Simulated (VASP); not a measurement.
Crystal: DyMgSb3.

```xyz
5
Lattice="4.1950 0.0000 0.0000 0.0000 4.4003 0.0000 0.0000 0.0000 7.8609" Properties=species:S:1:pos:R:3 pbc="T T T"
Dy    2.0975    2.2001    3.9304
Mg    2.0975    0.0000    0.0000
Sb    0.0000    2.2001    6.3727
Sb    0.0000    2.2001    1.4882
Sb    0.0000    0.0000    3.9304
```

The cell was generated, and may not be a known phase.

* Program: VASP 6.6.1
* Task: relaxation of cell and atoms
* Functional: PBE
* Potentials or basis: VASP PAW PBE potentials, release 64 (Dy_3, Mg, Sb), 4f in core
* Cutoff: 600 eV
* k mesh: 10 × 8 × 6
* Occupations: gaussian, width 0.1 eV
* Spin: no spin polarisation

At the start: pressure 0.2 GPa; volume 29.02 Å³/atom.

Where does the relaxation end?

Over 7 steps the energy falls by 4.5 meV/atom and the volume is 29.06 Å³/atom (+0.1 %); space group Pmmm (No. 47, to 0.1 Å) before and after.

Step by step:
| step | energy change (eV) | largest force (eV/Å) | pressure (GPa) | volume (Å³) |
| --- | --- | --- | --- | --- |
| 1 | 0.0000 | 0.0667 | 0.15 | 145.11 |
| 2 | -0.0126 | 0.0187 | -0.08 | 145.68 |
| 3 | -0.0195 | 0.0490 | -0.42 | 146.51 |
| 4 | -0.0216 | 0.0443 | 0.20 | 144.67 |
| 5 | -0.0219 | 0.0461 | 0.04 | 145.13 |
| 6 | -0.0222 | 0.0317 | 0.02 | 145.20 |
| 7 | -0.0224 | 0.0088 | 0.00 | 145.30 |

Final structure:
```
Dy Mg Sb
1.0
     4.29891    0.00000    0.00000
     0.00000    4.28513    0.00000
     0.00000    0.00000    7.88735
Dy Mg Sb
1 1 3
Direct
  0.50000 0.50000 0.50000
  0.50000 0.00000 0.00000
  0.00000 0.50000 0.81064
  0.00000 0.50000 0.18936
  0.00000 0.00000 0.50000
```

Time and hardware: the PBE cell relaxation behind this (5 atoms in its input) took 10 min of wall time on one MPI rank of Intel Xeon 6975P-C (Granite Rapids). The command was `mpirun -np 1 vasp_std > vasp.out`. The host was shared with other jobs, which can slow a run.
